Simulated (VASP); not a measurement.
# Al2O3 (R3m) in VASP: notebook

Runs on Al2O3. Level: PBEsol. Tasks: single point, relaxation of cell and atoms.

All numbers are computed with VASP 6.6.1; they aren't measurements. Logs are shortened: lines on timing, memory, paths and dates and some standing lists are left out, and cuts for length are marked.

**1. The cell of the first run**

Symmetry: R3m, No. 160, trigonal system. Conventional cell: a = 3.016 Å, b = 3.016 Å, c = 17.323 Å, α = 90.00°, β = 90.00°, γ = 120.00°. Al (site symmetry 3m) has 6 O at 1.97 to 1.99 Å within 2.6 Å. Within 2.3 Å of Al (site symmetry 3m) lie 5 O at 1.74 to 1.96 Å. O (site symmetry 3m) has 3 Al at 1.74 Å within 2.3 Å. O (site symmetry 3m) has 4 Al at 1.93 to 1.99 Å and 6 O at 2.57 to 2.62 Å within 2.7 Å. Within 2.7 Å of O (site symmetry 3m) lie 4 Al at 1.96 to 1.97 Å and 6 O at 2.57 to 2.60 Å.

**2. Single point, PBEsol**

Contents of INCAR:

```
SYSTEM = Al2O3
ALGO     = Normal         ! electronic algorithm
EDIFF    = 1E-7           ! SCF threshold, eV
ENCUT    = 520            ! plane-wave cutoff, eV
GGA      = PS             ! functional
ISIF     = 2              ! what is computed and relaxed
ISMEAR   = 0              ! smearing method
LASPH    = .TRUE.         ! aspherical terms in the spheres
LCHARG   = .TRUE.         ! write CHGCAR
LELF     = .TRUE.         ! ELF
LREAL    = .FALSE.        ! projectors in reciprocal space
LVHAR    = .TRUE.       
LWAVE    = .FALSE.        ! write WAVECAR
NBANDS   = 20             ! bands
NELM     = 100            ! most SCF steps
PREC     = Accurate       ! precision mode
SIGMA    = 0.01           ! smearing width, eV
```

Contents of KPOINTS:

```
k-points
0
G
  8 8 8
  0 0 0
```

Contents of POSCAR:

```
Al2O3
1.0
    1.5078577378      0.8705620692      5.7744056102
   -1.5078577378      0.8705620692      5.7744056102
    0.0000000000     -1.7411241433      5.7744056094
Al O
2 3
Direct
    0.8070647474      0.8070647474      0.8070647474
    0.3067250282      0.3067250282      0.3067250282
    0.9717892463      0.9717892463      0.9717892463
    0.4178808620      0.4178808620      0.4178808620
    0.1935390957      0.1935390957      0.1935390957
```

Potentials or basis: VASP PAW PBE potentials, release 64 (Al, O).

On the command line:

```console
cat potpaw_PBE.64/Al/POTCAR potpaw_PBE.64/O/POTCAR > POTCAR
mpirun -np 1 vasp_std > vasp.out
```

OUTCAR:

```text
SYSTEM = Al2O3
   EDIFF = 1E-7
   ENCUT = 520
   GGA = PS
   ISIF = 2
   ISMEAR = 0
   LASPH = .TRUE.
   LREAL = .FALSE.
   NELM = 100
   PREC = Accurate

 ion  position               nearest neighbor table
   1  0.807  0.807  0.807-   5 1.97   5 1.97   5 1.97   4 1.99   4 1.99   4 1.99
   2  0.307  0.307  0.307-   3 1.74   3 1.74   3 1.74   4 1.93   5 1.96
   3  0.972  0.972  0.972-   2 1.74   2 1.74   2 1.74
   4  0.418  0.418  0.418-   2 1.93   1 1.99   1 1.99   1 1.99
   5  0.194  0.194  0.194-   2 1.96   1 1.97   1 1.97   1 1.97

  LATTYP: Found a trigonal (rhomboedric) cell.
 ALAT       =     6.0311917085
 COS(alpha) =     0.8749900829

  Lattice vectors:

 A1 = (   1.5078577378,   0.8705620692,   5.7744056102)
 A2 = (  -1.5078577378,   0.8705620692,   5.7744056102)
 A3 = (   0.0000000000,  -1.7411241433,   5.7744056094)

Analysis of symmetry for initial positions (statically):
=====================================================================
 Subroutine PRICEL returns:
 Original cell was already a primitive cell.

 Routine SETGRP: Setting up the symmetry group for a
 trigonal (rhombohedral) supercell.

 Subroutine GETGRP returns: Found  6 space group operations
 (whereof  6 operations were pure point group operations)
 out of a pool of 12 trial point group operations.

The static configuration has the point symmetry C_3v.

Analysis of symmetry for dynamics (positions and initial velocities):
=====================================================================
 Subroutine PRICEL returns:
 Original cell was already a primitive cell.

 Routine SETGRP: Setting up the symmetry group for a
 trigonal (rhombohedral) supercell.

 Subroutine GETGRP returns: Found  6 space group operations
 (whereof  6 operations were pure point group operations)
 out of a pool of 12 trial point group operations.

The dynamic configuration has the point symmetry C_3v.

 Subroutine INISYM returns: Found  6 space group operations
 (whereof  6 operations are pure point group operations),
 and found     1 'primitive' translations

----------------------------------------------------------------------------------------

                                     Primitive cell

  volume of cell :      45.4798

  direct lattice vectors                    reciprocal lattice vectors
     1.507857738  0.870562069  5.774405610     0.331596269  0.191447195  0.057725999
    -1.507857738  0.870562069  5.774405610    -0.331596269  0.191447195  0.057725999
     0.000000000 -1.741124143  5.774405609     0.000000000 -0.382894390  0.057725999

  length of vectors
     6.031191709  6.031191709  6.031191708     0.387221390  0.387221390  0.387221390

  position of ions in fractional coordinates (direct lattice)
     0.807064747  0.807064747  0.807064747
     0.306725028  0.306725028  0.306725028
     0.971789246  0.971789246  0.971789246
     0.417880862  0.417880862  0.417880862
     0.193539096  0.193539096  0.193539096

  ion indices of the primitive-cell ions
   primitive index   ion index
                 1           1
                 2           2
                 3           3
                 4           4
                 5           5

----------------------------------------------------------------------------------------

 KPOINTS: k-points

Automatic generation of k-mesh.
 Grid dimensions read from file:
 generate k-points for:    8    8    8

 Generating k-lattice:

  Cartesian coordinates                     Fractional coordinates (reciprocal lattice)
     0.041449534  0.023930899  0.007215750     0.125000000 -0.000000000  0.000000000
    -0.041449534  0.023930899  0.007215750    -0.000000000  0.125000000  0.000000000
     0.000000000 -0.047861799  0.007215750     0.000000000  0.000000000  0.125000000

  Length of vectors
     0.048402674  0.048402674  0.048402674

  Shift w.r.t. Gamma in fractional coordinates (k-lattice)
     0.000000000  0.000000000  0.000000000

 Subroutine IBZKPT returns following result:
 ===========================================

 Found     65 irreducible k-points:

 Following reciprocal coordinates:
            Coordinates               Weight
  0.000000  0.000000  0.000000      1.000000
  0.125000  0.000000  0.000000      6.000000
  0.250000  0.000000  0.000000      6.000000
  0.375000  0.000000  0.000000      6.000000
  0.500000  0.000000  0.000000      3.000000
  0.125000  0.125000  0.000000      6.000000
[... 16 lines left out ...]
  0.250000  0.125000  0.125000      6.000000
  0.375000  0.125000  0.125000      6.000000
 [... further k-points ...]
   k-points           NKPTS =     65   k-points in BZ     NKDIM =     65   number of bands    NBANDS=     20
   number of dos      NEDOS =    301   number of ions     NIONS =      5
   total plane-waves  NPLWV = 110592
   dimension x,y,z NGX =    48 NGY =   48 NGZ =   48
   dimension x,y,z NGXF=    96 NGYF=   96 NGZF=   96
   ions per type =               2   3
   NGX,Y,Z   is equivalent  to a cutoff of  13.23, 13.23, 13.23 a.u.
   NGXF,Y,Z  is equivalent  to a cutoff of  26.46, 26.46, 26.46 a.u.
 SYSTEM =  Al2O3
   PREC   = accura    normal or accurate (medium, high low for compatibility)
   ISTART =      0    job   : 0-new  1-cont  2-samecut
   ICHARG =      2    charge: 1-file 2-atom 10-const
   ISPIN  =      1    spin polarized calculation?
   LNONCOLLINEAR =      F non collinear calculations
   LSORBIT =      F    spin-orbit coupling
   LASPH  =      T    aspherical Exc in radial PAW
   ENCUT  =  520.0 eV  38.22 Ry    6.18 a.u.  11.21 11.21 11.21*2*pi/ulx,y,z
   NELM   =    100;   NELMIN=  2; NELMDL= -5     # of ELM steps
   EDIFF  = 0.1E-06   stopping-criterion for ELM
   LREAL  =      F    real-space projection
   EDIFFG = 0.1E-05   stopping-criterion for IOM
   NSW    =      0    number of steps for IOM
   IBRION =     -1    ionic relax: 0-MD 1-quasi-New 2-CG
   NFREE  =      0    steps in history (QN), initial steepest desc. (CG)
   ISIF   =      2    stress and relaxation
   ISYM   =      2    0-nonsym 1-usesym 2-fastsym
   POTIM  = 0.5000    time-step for ionic-motion
   TEBEG  =    0.0;   TEEND  =   0.0 temperature during run
   PSTRESS=    0.0 pullay stress
   NELECT =      24.0000    total number of electrons
   NUPDOWN=      -1.0000    fix difference up-down
   EMIN   =  10.00;   EMAX   =-10.00  energy-range for DOS
   EFERMI =   0.00;   METHOD = LEGACY
   ISMEAR =     0;   SIGMA  =   0.01  broadening in eV -4-tet -1-fermi 0-gaus
   EFERMI_NEDOS =   21; number of points for ismear=-14 and -15
   IALGO  =     38    algorithm
   IMIX   =      4    mixing-type and parameters
     AMIX     =   0.40;   BMIX     =  1.00
     AMIX_MAG =   1.60;   BMIX_MAG =  1.00
  volume/ion in A,a.u.               =       9.10        61.38
  Fermi-wavevector in a.u.,A,eV,Ry     =   1.322937  2.499988 23.812389  1.750161
  Thomas-Fermi vector in A             =   2.452581
   LORBIT       =      0    0 simple, 1 ext, 2 COOP (PROOUT), +10 PAW based schemes
   GGA     = PS    functional components
   LHFCALC =     F    Hartree Fock is set to
   AEXX    =    0.0000 exact exchange contribution
   IVDW    =     0    specifies the selected vdW correction
   LEPSILON=     F    determine dielectric tensor
   LRPA    =     F    only Hartree local field effects (RPA)
 non-spin polarized calculation
 Gauss-broadening in eV      SIGMA  =   0.01
  energy-cutoff  :      520.00
  volume of cell :       45.48
 maximum number of plane-waves:      1246
 NGX is ok and might be reduce to    48
   NGX = 23   NGY = 23   NGZ = 23

 number of electron      24.0000000 magnetization

 Free energy of the ion-electron system (eV)
  ---------------------------------------------------
  ext. energy  EPLUGINS =         0.00000000
  ---------------------------------------------------
  free energy    TOTEN  =       -38.78860459 eV

  energy without entropy =      -38.78860459  energy(sigma->0) =      -38.78860459

 E-fermi :   6.2284     XC(G=0): -11.5612

 val. band max:        6.1152090906   @ k =   0.0000   0.0000   0.0000
 cond. band min:      10.1933337931   @ k =   0.0000   0.0000   0.0000
 fundamental gap:      4.0781247025
 Fermi energy:         6.2283565477

 k-point     1 :       0.0000    0.0000    0.0000
  band No.  band energies     occupation
      1     -13.6041      2.00000
      2     -11.8427      2.00000
      3     -10.7142      2.00000
      4       1.0696      2.00000
      5       1.6555      2.00000
      6       2.2615      2.00000
[... 12 lines left out ...]
     19      19.8371      0.00000
     20      19.8371      0.00000

 k-point     2 :       0.1250    0.0000    0.0000
  band No.  band energies     occupation
      1     -13.4437      2.00000
      2     -11.7562      2.00000
      3     -10.6509      2.00000
      4       0.6736      2.00000
      5       1.5166      2.00000
      6       2.1632      2.00000
[... 12 lines left out ...]
     19      19.8152      0.00000
     20      20.2553      0.00000

 k-point     3 :       0.2500    0.0000    0.0000
  band No.  band energies     occupation
      1     -13.0160      2.00000
      2     -11.5267      2.00000
      3     -10.5291      2.00000
      4      -0.1718      2.00000
      5       1.0408      2.00000
      6       1.9405      2.00000
[... 12 lines left out ...]
     19      20.1153      0.00000
     20      20.1252      0.00000

 k-point     4 :       0.3750    0.0000    0.0000
  band No.  band energies     occupation
      1     -12.5067      2.00000
      2     -11.2368      2.00000
      3     -10.5037      2.00000
      4      -0.9843      2.00000
      5       0.5262      2.00000
      6       1.2916      2.00000
[... 429 lines left out ...]
 k-point    23 :       0.2500    0.1250    0.1250
  band No.  band energies     occupation
      1     -13.3996      2.00000
      2     -11.9061      2.00000
      3     -10.5337      2.00000
      4       0.5457      2.00000
      5       1.5718      2.00000
      6       2.1628      2.00000
[... 12 lines left out ...]
     19      19.8720      0.00000
     20      20.2065      0.00000

 k-point    24 :       0.3750    0.1250    0.1250
  band No.  band energies     occupation
      1     -12.9709      2.00000
      2     -11.6592      2.00000
      3     -10.4396      2.00000
      4      -0.0645      2.00000
      5       1.0997      2.00000
      6       1.9104      2.00000
[... 12 lines left out ...]
     19      20.2196      0.00000
     20      20.4719      0.00000

 [... further k-points ...]

------------------------ aborting loop because EDIFF is reached ----------------------------------------

  FORCE on cell =-STRESS in cart. coord.  units (eV):
  Direction    XX          YY          ZZ          XY          YZ          ZX
  --------------------------------------------------------------------------------------
  -------------------------------------------------------------------------------------
  Total        0.0818433      0.0818433      0.0012658      0.0000000      0.0000000      0.0000000
  in kB        2.8832008      2.8832008      0.0445934      0.0000000      0.0000000      0.0000000
  external PRESSURE =       1.9369984 kB  Pullay stress =       0.0000000 kB

 VOLUME and BASIS-vectors are now :
 -----------------------------------------------------------------------------
  energy-cutoff  :      520.00
  volume of cell :       45.48
      direct lattice vectors                 reciprocal lattice vectors
     1.507857738  0.870562069  5.774405610     0.331596269  0.191447195  0.057725999
    -1.507857738  0.870562069  5.774405610    -0.331596269  0.191447195  0.057725999
     0.000000000 -1.741124143  5.774405609     0.000000000 -0.382894390  0.057725999

 POSITION                                       TOTAL-FORCE (eV/Angst)
 -----------------------------------------------------------------------------------
      0.00000     -0.00000     13.98096         0.000000     -0.000000      0.001295
      0.00000     -0.00000      5.31346         0.000000      0.000000     -0.004612
      0.00000     -0.00000     16.83452         0.000000      0.000000     -0.000294
      0.00000     -0.00000      7.23904         0.000000     -0.000000      0.003611
      0.00000     -0.00000      3.35272         0.000000      0.000000     -0.000000
 -----------------------------------------------------------------------------------
    total drift:                                0.000000      0.000000     -0.000046

  FREE ENERGIE OF THE ION-ELECTRON SYSTEM (eV)
  ---------------------------------------------------
  free  energy   TOTEN  =       -38.7886045855 eV

  energy  without entropy=      -38.7886045855  energy(sigma->0) =      -38.78860459
```

It took 4.8 min on 1 thread of Intel Xeon 8259CL, shared host; peak memory 0.32 GiB.

What came out:

* Free energy: -38.7886 eV
* Pressure: 0.2 GPa
* Largest force: 0.005 eV/Å
* Band gap on the k mesh: 4.08 eV

Forces in eV/Å, atoms in the order of the input:
```
Al   0.000  0.000  0.001
Al   0.000  0.000 -0.005
O    0.000  0.000  0.000
O    0.000  0.000  0.004
O    0.000  0.000  0.000
```

Levels at points of the mesh, in eV from the valence-band top:
| k point | band 8 | band 9 | band 10 | band 11 | band 12 | band 13 | band 14 | band 15 | band 16 | band 17 |
| --- | --- | --- | --- | --- | --- | --- | --- | --- | --- | --- |
| (0.00, 0.00, 0.00) | -1.92 | -1.92 | -1.03 | -1.03 | 0.00 | 4.08 | 7.48 | 7.65 | 12.28 | 12.28 |
| (0.50, 0.00, 0.00) | -3.00 | -2.93 | -2.36 | -1.14 | -0.87 | 6.73 | 7.90 | 9.37 | 11.39 | 12.24 |
| (0.50, 0.50, 0.00) | -2.63 | -2.57 | -2.37 | -1.44 | -1.19 | 6.54 | 7.98 | 8.98 | 11.66 | 12.39 |
| (0.50, 0.50, 0.50) | -1.85 | -1.85 | -1.81 | -1.09 | -1.09 | 5.58 | 6.28 | 7.46 | 12.21 | 12.21 |

Caveat: the PAW data sets were made with another functional, which shifts forces and pressure a little. A k mesh can miss the band edges.

**3. Relaxation of cell and atoms, PBEsol**

This run uses another cell than the first one, of 9.00 Å³/atom.

Contents of INCAR:

```
SYSTEM = Al2O3
  ALGO = Normal
  EDIFF = 1E-7
  EDIFFG = -0.02
  ENCUT = 600
  GGA = PS
  IBRION = 2
  ISIF = 3
  ISMEAR = 0
  LASPH = .TRUE.
  LCHARG = .FALSE.
  LREAL = .FALSE.
  LWAVE = .FALSE.
  NELM = 80
  NSW = 80
  PREC = Accurate
  SIGMA = 0.01
```

KPOINTS is that of step 2.

Contents of POSCAR:

```
Al2O3
1.0
    1.5008432500      0.8665122500      5.7667137800
   -1.5008432500      0.8665122500      5.7667137800
    0.0000000000     -1.7330245100      5.7667137800
Al O
2 3
Direct
    0.8070612813      0.8070612813      0.8070612767
    0.3067396107      0.3067396107      0.3067396090
    0.9718274118      0.9718274118      0.9718274062
    0.4178758706      0.4178758706      0.4178758682
    0.1934948103      0.1934948103      0.1934948092
```

Potentials or basis: VASP PAW PBE potentials, release 64 (Al, O).

On the command line:

```console
cat potpaw_PBE.64/Al/POTCAR potpaw_PBE.64/O/POTCAR > POTCAR
mpirun -np 1 vasp_std > vasp.out
```

Run time: 12 min. Hardware: 1 thread of Intel Xeon 8259CL, shared host; peak memory 0.36 GiB.

Results (log left out):

```yaml
Free_energy: -38.7960 eV
Relaxed_volume: 9.09 Å³/atom
Relaxed_cell: a = 6.029 Å, b = 6.029 Å, c = 6.029 Å, α = 28.97°, β = 28.97°, γ = 28.97°
Space_group_after_relaxing_to_0.1_Å: R3m (No. 160)
Energy_gained_by_relaxing: 0.9 meV/atom
Ionic_steps: 4
Pressure_after_relaxing: 0.0 GPa
Largest_force_after_relaxing: 0.004 eV/Å
Band_gap_on_the_k_mesh: 4.08 eV
```

Forces in eV/Å, atoms in the order of the input:
```
Al   0.000  0.000 -0.001
Al   0.000  0.000 -0.002
O    0.000  0.000 -0.004
O    0.000  0.000  0.003
O    0.000  0.000  0.004
```

Stress tensor (GPa, compression positive):
```
 0.02  0.00  0.00
 0.00  0.02  0.00
 0.00  0.00 -0.10
```

The path:
```
step  energy change (eV)  largest force (eV/Å)  pressure (GPa)  volume (Å³)
   1              0.0000                0.0597            2.49        45.00
   2             -0.0009                0.0902           -2.24        45.91
   3             -0.0042                0.0222           -0.05        45.48
   4             -0.0043                0.0040           -0.02        45.47
```

Final structure:
```yaml
crystal:
  lattice:
    - [1.50798, 0.87063, 5.77205]
    - [-1.50798, 0.87063, 5.77205]
    - [0.00000, -1.74126, 5.77205]
  atoms:
    - { symbol: Al, position: [0.80706, 0.80706, 0.80706] }
    - { symbol: Al, position: [0.30671, 0.30671, 0.30671] }
    - { symbol: O, position: [0.97181, 0.97181, 0.97181] }
    - { symbol: O, position: [0.41789, 0.41789, 0.41789] }
    - { symbol: O, position: [0.19353, 0.19353, 0.19353] }
```

Levels at points of the mesh, in eV from the valence-band top:
```
           k point  band 9  band 10  band 11  band 12  band 13  band 14  band 15  band 16
(0.00, 0.00, 0.00)   -1.93    -1.04    -1.04     0.00     4.08     7.48     7.66    12.28
(0.50, 0.00, 0.00)   -2.93    -2.36    -1.14    -0.87     6.74     7.90     9.37    11.39
(0.50, 0.50, 0.00)   -2.57    -2.37    -1.44    -1.19     6.54     7.99     8.99    11.67
(0.50, 0.50, 0.50)   -1.85    -1.81    -1.10    -1.10     5.58     6.28     7.46    12.21
```

Caveat: the PAW data sets were made with another functional, which shifts forces and pressure a little. A k mesh can miss the band edges.
